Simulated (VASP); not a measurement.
# BaTiO3 (Pm-3m) in VASP: further runs

Runs on BaTiO3. Level: PBE+D3(BJ). Tasks: single point.

Program: VASP 6.6.1. These are calculated values, not measurements. Logs are shortened: lines on timing, memory, paths and dates and some standing lists are left out, and cuts for length are marked.

## Step 1: The cell of the first run

It takes space group Pm-3m (No. 221, cubic). Conventional cell: a = 3.990 Å, b = 3.990 Å, c = 3.990 Å, α = 90.00°, β = 90.00°, γ = 90.00°. Within 3.7 Å of Ba (site symmetry m-3m) lie 12 O at 2.82 Å and 8 Ti at 3.46 Å. Ti (site symmetry m-3m) has 6 O at 2.00 Å within 2.6 Å. Within 2.6 Å of O (site symmetry 4/mmm) lie 2 Ti at 2.00 Å.

## Step 2: Single point, PBE+D3(BJ)

INCAR reads:

```
SYSTEM = BaTiO3
  PREC = Accurate
  ENCUT = 600
  EDIFF = 1E-6
  ISMEAR = 0
  SIGMA = 0.1
  LREAL = .FALSE.
  LASPH = .TRUE.
  NELM = 120
  ALGO = Normal
  ISIF = 2
  LWAVE = .FALSE.
  LCHARG = .FALSE.
  GGA = PE
  IVDW = 12
  NBANDS = 28
  GGA_COMPAT = .FALSE.
```

KPOINTS reads:

```
Automatic mesh
0
G
  4 4 4
  0 0 0
```

POSCAR reads:

```
BaTiO3
1.0
    3.9900000000      0.0000000000      0.0000000000
    0.0000000000      3.9900000000      0.0000000000
    0.0000000000      0.0000000000      3.9900000000
Ba Ti O
1 1 3
Direct
    0.0000000000      0.0000000000      0.0000000000
    0.5000000000      0.5000000000      0.5000000000
    0.5000000000      0.5000000000      0.0000000000
    0.0000000000      0.5000000000      0.5000000000
    0.5000000000      0.0000000000      0.5000000000
```

Potentials or basis: VASP PAW PBE potentials, release 64 (Ba_sv, Ti_sv, O).

The run is started by

```console
$ cat potpaw_PBE.64/Ba_sv/POTCAR potpaw_PBE.64/Ti_sv/POTCAR potpaw_PBE.64/O/POTCAR > POTCAR
$ mpirun -np 1 vasp_std > vasp.out
```

OUTCAR:

```text
SYSTEM = BaTiO3
   PREC = Accurate
   ENCUT = 600
   EDIFF = 1E-6
   ISMEAR = 0
   LREAL = .FALSE.
   LASPH = .TRUE.
   NELM = 120
   ISIF = 2
   GGA = PE
   IVDW = 12
 IVDW          = 12

 ion  position               nearest neighbor table
   1  0.000  0.000  0.000-   3 2.82   4 2.82   5 2.82   4 2.82   5 2.82   3 2.82   4 2.82   4 2.82
                             3 2.82   5 2.82   5 2.82   3 2.82   2 3.46   2 3.46   2 3.46   2 3.46
   2  0.500  0.500  0.500-   3 2.00   4 2.00   5 2.00   3 2.00   5 2.00   4 2.00   1 3.46   1 3.46
                             1 3.46   1 3.46   1 3.46   1 3.46   1 3.46   1 3.46
   3  0.500  0.500  0.000-   2 2.00   2 2.00   1 2.82   1 2.82   1 2.82   1 2.82
   4  0.000  0.500  0.500-   2 2.00   2 2.00   1 2.82   1 2.82   1 2.82   1 2.82
   5  0.500  0.000  0.500-   2 2.00   2 2.00   1 2.82   1 2.82   1 2.82   1 2.82

  LATTYP: Found a simple cubic cell.
 ALAT       =     3.9900000000

  Lattice vectors:

 A1 = (   3.9900000000,   0.0000000000,   0.0000000000)
 A2 = (   0.0000000000,   3.9900000000,   0.0000000000)
 A3 = (   0.0000000000,   0.0000000000,   3.9900000000)

Analysis of symmetry for initial positions (statically):
=====================================================================
 Subroutine PRICEL returns:
 Original cell was already a primitive cell.

 Routine SETGRP: Setting up the symmetry group for a
 simple cubic supercell.

 Subroutine GETGRP returns: Found 48 space group operations
 (whereof 48 operations were pure point group operations)
 out of a pool of 48 trial point group operations.

The static configuration has the point symmetry O_h .

Analysis of symmetry for dynamics (positions and initial velocities):
=====================================================================
 Subroutine PRICEL returns:
 Original cell was already a primitive cell.

 Routine SETGRP: Setting up the symmetry group for a
 simple cubic supercell.

 Subroutine GETGRP returns: Found 48 space group operations
 (whereof 48 operations were pure point group operations)
 out of a pool of 48 trial point group operations.

The dynamic configuration has the point symmetry O_h .

 Subroutine INISYM returns: Found 48 space group operations
 (whereof 48 operations are pure point group operations),
 and found     1 'primitive' translations

----------------------------------------------------------------------------------------

                                     Primitive cell

  volume of cell :      63.5212

  direct lattice vectors                    reciprocal lattice vectors
     3.990000000  0.000000000  0.000000000     0.250626566  0.000000000  0.000000000
     0.000000000  3.990000000  0.000000000     0.000000000  0.250626566  0.000000000
     0.000000000  0.000000000  3.990000000     0.000000000  0.000000000  0.250626566

  length of vectors
     3.990000000  3.990000000  3.990000000     0.250626566  0.250626566  0.250626566

  position of ions in fractional coordinates (direct lattice)
     0.000000000  0.000000000  0.000000000
     0.500000000  0.500000000  0.500000000
     0.500000000  0.500000000  0.000000000
     0.000000000  0.500000000  0.500000000
     0.500000000  0.000000000  0.500000000

  ion indices of the primitive-cell ions
   primitive index   ion index
                 1           1
                 2           2
                 3           3
                 4           4
                 5           5

----------------------------------------------------------------------------------------

 KPOINTS: Automatic mesh

Automatic generation of k-mesh.
 Grid dimensions read from file:
 generate k-points for:    4    4    4

 Generating k-lattice:

  Cartesian coordinates                     Fractional coordinates (reciprocal lattice)
     0.062656642  0.000000000  0.000000000     0.250000000  0.000000000  0.000000000
     0.000000000  0.062656642  0.000000000     0.000000000  0.250000000  0.000000000
     0.000000000  0.000000000  0.062656642     0.000000000  0.000000000  0.250000000

  Length of vectors
     0.062656642  0.062656642  0.062656642

  Shift w.r.t. Gamma in fractional coordinates (k-lattice)
     0.000000000  0.000000000  0.000000000

 Subroutine IBZKPT returns following result:
 ===========================================

 Found     10 irreducible k-points:

 Following reciprocal coordinates:
            Coordinates               Weight
  0.000000  0.000000  0.000000      1.000000
  0.250000  0.000000  0.000000      6.000000
  0.500000  0.000000  0.000000      3.000000
  0.250000  0.250000  0.000000     12.000000
  0.500000  0.250000  0.000000     12.000000
  0.500000  0.500000  0.000000      3.000000
  0.250000  0.250000  0.250000      8.000000
  0.500000  0.250000  0.250000     12.000000
  0.500000  0.500000  0.250000      6.000000
  0.500000  0.500000  0.500000      1.000000
   k-points           NKPTS =     10   k-points in BZ     NKDIM =     10   number of bands    NBANDS=     28
   number of dos      NEDOS =    301   number of ions     NIONS =      5
   total plane-waves  NPLWV =  32768
   dimension x,y,z NGX =    32 NGY =   32 NGZ =   32
   dimension x,y,z NGXF=    64 NGYF=   64 NGZF=   64
   ions per type =               1   1   3
   NGX,Y,Z   is equivalent  to a cutoff of  13.33, 13.33, 13.33 a.u.
   NGXF,Y,Z  is equivalent  to a cutoff of  26.67, 26.67, 26.67 a.u.
 SYSTEM =  BaTiO3
   PREC   = accura    normal or accurate (medium, high low for compatibility)
   ISTART =      0    job   : 0-new  1-cont  2-samecut
   ICHARG =      2    charge: 1-file 2-atom 10-const
   ISPIN  =      1    spin polarized calculation?
   LNONCOLLINEAR =      F non collinear calculations
   LSORBIT =      F    spin-orbit coupling
   LASPH  =      T    aspherical Exc in radial PAW
   ENCUT  =  600.0 eV  44.10 Ry    6.64 a.u.   7.97  7.97  7.97*2*pi/ulx,y,z
   NELM   =    120;   NELMIN=  2; NELMDL= -5     # of ELM steps
   EDIFF  = 0.1E-05   stopping-criterion for ELM
   LREAL  =      F    real-space projection
   EDIFFG = 0.1E-04   stopping-criterion for IOM
   NSW    =      0    number of steps for IOM
   IBRION =     -1    ionic relax: 0-MD 1-quasi-New 2-CG
   NFREE  =      0    steps in history (QN), initial steepest desc. (CG)
   ISIF   =      2    stress and relaxation
   ISYM   =      2    0-nonsym 1-usesym 2-fastsym
   POTIM  = 0.5000    time-step for ionic-motion
   TEBEG  =    0.0;   TEEND  =   0.0 temperature during run
   PSTRESS=    0.0 pullay stress
   NELECT =      40.0000    total number of electrons
   NUPDOWN=      -1.0000    fix difference up-down
   EMIN   =  10.00;   EMAX   =-10.00  energy-range for DOS
   EFERMI =   0.00;   METHOD = LEGACY
   ISMEAR =     0;   SIGMA  =   0.10  broadening in eV -4-tet -1-fermi 0-gaus
   EFERMI_NEDOS =   21; number of points for ismear=-14 and -15
   IALGO  =     38    algorithm
   IMIX   =      4    mixing-type and parameters
     AMIX     =   0.40;   BMIX     =  1.00
     AMIX_MAG =   1.60;   BMIX_MAG =  1.00
  volume/ion in A,a.u.               =      12.70        85.73
  Fermi-wavevector in a.u.,A,eV,Ry     =   1.403208  2.651678 26.789757  1.968992
  Thomas-Fermi vector in A             =   2.525892
   LORBIT       =      0    0 simple, 1 ext, 2 COOP (PROOUT), +10 PAW based schemes
   GGA     = PE    functional components
   LHFCALC =     F    Hartree Fock is set to
   AEXX    =    0.0000 exact exchange contribution
   IVDW    =    12    specifies the selected vdW correction
   LEPSILON=     F    determine dielectric tensor
   LRPA    =     F    only Hartree local field effects (RPA)
 non-spin polarized calculation
 Gauss-broadening in eV      SIGMA  =   0.10
  energy-cutoff  :      600.00
  volume of cell :       63.52
 maximum number of plane-waves:      2176
 NGX is ok and might be reduce to    32
   NGX = 15   NGY = 15   NGZ = 15

 number of electron      39.9999990 magnetization

 Free energy of the ion-electron system (eV)
  ---------------------------------------------------
  ext. energy  EPLUGINS =         0.00000000
  ---------------------------------------------------
  free energy    TOTEN  =       -39.93770964 eV

  energy without entropy =      -39.93770964  energy(sigma->0) =      -39.93770964

 E-fermi :   4.5201     XC(G=0): -11.3095

 val. band max:        3.9098399579   @ k =   0.5000   0.5000   0.5000
 cond. band min:       5.6560000780   @ k =   0.0000   0.0000   0.0000
 fundamental gap:      1.7461601201
 Fermi energy:         4.5201109275

 k-point     1 :       0.0000    0.0000    0.0000
  band No.  band energies     occupation
      1     -52.7132      2.00000
      2     -28.9283      2.00000
      3     -28.9283      2.00000
      4     -28.9283      2.00000
      5     -20.8838      2.00000
      6     -13.0058      2.00000
[... 20 lines left out ...]
     27       8.9690      0.00000
     28      11.3970      0.00000

 k-point     2 :       0.2500    0.0000    0.0000
  band No.  band energies     occupation
      1     -52.7126      2.00000
      2     -28.9558      2.00000
      3     -28.9273      2.00000
      4     -28.9273      2.00000
      5     -20.8217      2.00000
      6     -13.0857      2.00000
[... 20 lines left out ...]
     27      10.1061      0.00000
     28      12.3224      0.00000

 k-point     3 :       0.5000    0.0000    0.0000
  band No.  band energies     occupation
      1     -52.7121      2.00000
      2     -28.9829      2.00000
      3     -28.9262      2.00000
      4     -28.9262      2.00000
      5     -20.7578      2.00000
      6     -13.2507      2.00000
[... 20 lines left out ...]
     27      11.5606      0.00000
     28      12.1450      0.00000

 k-point     4 :       0.2500    0.2500    0.0000
  band No.  band energies     occupation
      1     -52.7121      2.00000
      2     -28.9548      2.00000
      3     -28.9539      2.00000
      4     -28.9263      2.00000
      5     -20.7706      2.00000
      6     -12.9793      2.00000
[... 20 lines left out ...]
     27      11.2060      0.00000
     28      12.5647      0.00000

 k-point     5 :       0.5000    0.2500    0.0000
  band No.  band energies     occupation
      1     -52.7116      2.00000
      2     -28.9812      2.00000
      3     -28.9529      2.00000
      4     -28.9252      2.00000
      5     -20.7181      2.00000
      6     -12.9846      2.00000
[... 20 lines left out ...]
     27      12.5600      0.00000
     28      12.7111      0.00000

 k-point     6 :       0.5000    0.5000    0.0000
  band No.  band energies     occupation
      1     -52.7111      2.00000
      2     -28.9794      2.00000
      3     -28.9794      2.00000
      4     -28.9242      2.00000
      5     -20.6776      2.00000
      6     -12.6551      2.00000
[... 20 lines left out ...]
     27      12.1764      0.00000
     28      13.8533      0.00000

 k-point     7 :       0.2500    0.2500    0.2500
  band No.  band energies     occupation
      1     -52.7116      2.00000
      2     -28.9537      2.00000
      3     -28.9527      2.00000
      4     -28.9527      2.00000
      5     -20.7263      2.00000
      6     -12.8018      2.00000
[... 20 lines left out ...]
     27      11.4055      0.00000
     28      12.1164      0.00000

 k-point     8 :       0.5000    0.2500    0.2500
  band No.  band energies     occupation
      1     -52.7110      2.00000
      2     -28.9796      2.00000
      3     -28.9520      2.00000
      4     -28.9516      2.00000
      5     -20.6810      2.00000
      6     -12.7157      2.00000
[... 20 lines left out ...]
     27      12.2404      0.00000
     28      12.2712      0.00000

 k-point     9 :       0.5000    0.5000    0.2500
  band No.  band energies     occupation
      1     -52.7105      2.00000
      2     -28.9781      2.00000
      3     -28.9781      2.00000
      4     -28.9506      2.00000
      5     -20.6432      2.00000
      6     -12.3804      2.00000
[... 20 lines left out ...]
     27      12.0235      0.00000
     28      12.0235      0.00000

 k-point    10 :       0.5000    0.5000    0.5000
  band No.  band energies     occupation
      1     -52.7100      2.00000
      2     -28.9768      2.00000
      3     -28.9768      2.00000
      4     -28.9768      2.00000
      5     -20.6083      2.00000
      6     -12.0838      2.00000
[... 20 lines left out ...]
     27      11.6663      0.00000
     28      11.6663      0.00000

------------------------ aborting loop because EDIFF is reached ----------------------------------------

 Edisp (eV)   -1.33737

 E8    (eV) :    -0.6081

  FORCE on cell =-STRESS in cart. coord.  units (eV):
  Direction    XX          YY          ZZ          XY          YZ          ZX
  --------------------------------------------------------------------------------------
  -------------------------------------------------------------------------------------
  Total       0.80268     0.80268     0.80268    -0.00000     0.00000    -0.00000
  in kB      20.24585    20.24585    20.24585    -0.00000     0.00000    -0.00000
  external pressure =       20.25 kB  Pullay stress =        0.00 kB

 VOLUME and BASIS-vectors are now :
 -----------------------------------------------------------------------------
  energy-cutoff  :      600.00
  volume of cell :       63.52
      direct lattice vectors                 reciprocal lattice vectors
     3.990000000  0.000000000  0.000000000     0.250626566  0.000000000  0.000000000
     0.000000000  3.990000000  0.000000000     0.000000000  0.250626566  0.000000000
     0.000000000  0.000000000  3.990000000     0.000000000  0.000000000  0.250626566

 POSITION                                       TOTAL-FORCE (eV/Angst)
 -----------------------------------------------------------------------------------
      0.00000      0.00000      0.00000         0.000000      0.000000      0.000000
      1.99500      1.99500      1.99500         0.000000      0.000000      0.000000
      1.99500      1.99500      0.00000         0.000000      0.000000      0.000000
      0.00000      1.99500      1.99500         0.000000      0.000000      0.000000
      1.99500      0.00000      1.99500         0.000000      0.000000      0.000000
 -----------------------------------------------------------------------------------
    total drift:                                0.000000     -0.000000     -0.000000

  FREE ENERGIE OF THE ION-ELECTRON SYSTEM (eV)
  ---------------------------------------------------
  free  energy   TOTEN  =       -41.2750824753 eV

  energy  without entropy=      -41.2750824753  energy(sigma->0) =      -41.27508248
```

It used 19 s of CPU time on 1 thread of Intel Xeon 8481C, with other jobs on the host.

Results:

```
Free energy                : -41.2751 eV
Pressure                   : 2.0 GPa
Band gap on the k mesh     : 1.75 eV (least direct gap 1.88 eV)
Dispersion energy per atom : -0.267 eV
```

Caveat: spin-orbit coupling is left out, which moves the levels of the heavy elements. A k mesh can miss the band edges.

## Step 3: Single point, PBE+D3(BJ)

INCAR reads:

```
ALGO = Normal
EDIFF = 1E-6
ENCUT = 600
GGA = PE
GGA_COMPAT = F
ISIF = 2
ISMEAR = 0
IVDW = 12
LASPH = T
LCHARG = F
LREAL = F
LWAVE = F
NBANDS = 28
NELM = 120
PREC = Accurate
SIGMA = 0.02
```

KPOINTS reads:

```
k-points
0
Gamma
  8 8 8
```

POSCAR: that of step 2 with these lines changed.

```diff
@@ -2,5 +2,5 @@
 1.0
-    3.9900000000      0.0000000000      0.0000000000
-    0.0000000000      3.9900000000      0.0000000000
-    0.0000000000      0.0000000000      3.9900000000
+    3.9925091090      0.0000000000      0.0000000000
+    0.0000000000      3.9925091090      0.0000000000
+    0.0000000000      0.0000000000      3.9925091090
 Ba Ti O
```

Potentials or basis: VASP PAW PBE potentials, release 64 (Ba_sv, Ti_sv, O).

The run is started by

```console
$ cat potpaw_PBE.64/Ba_sv/POTCAR potpaw_PBE.64/Ti_sv/POTCAR potpaw_PBE.64/O/POTCAR > POTCAR
$ mpirun -np 1 vasp_std > vasp.out
```

Run time: 49 s. Hardware: 1 thread of Intel Xeon (Emerald Rapids), shared host; peak memory 0.24 GiB.

Results (log left out):

| Item | Value |
| --- | --- |
| Free energy | -41.2941 eV |
| Pressure | 1.6 GPa |
| Band gap on the k mesh | 1.76 eV (least direct gap 1.90 eV) |
| Dispersion energy per atom | -0.267 eV |

Levels at points of the mesh, in eV from the valence-band top:
```tsv
k point	band 18	band 19	band 20	band 21	band 22	band 23
(0.00, 0.00, 0.00)	-0.14	-0.14	-0.14	1.76	1.76	1.76
(0.50, 0.00, 0.00)	-1.84	-0.71	-0.71	1.92	3.52	3.52
(0.50, 0.50, 0.00)	-0.87	-0.87	-0.09	3.53	3.53	3.95
(0.50, 0.50, 0.50)	0.00	0.00	0.00	4.20	4.20	4.20
```

Caveat: spin-orbit coupling is left out, which moves the levels of the heavy elements. A k mesh can miss the band edges.
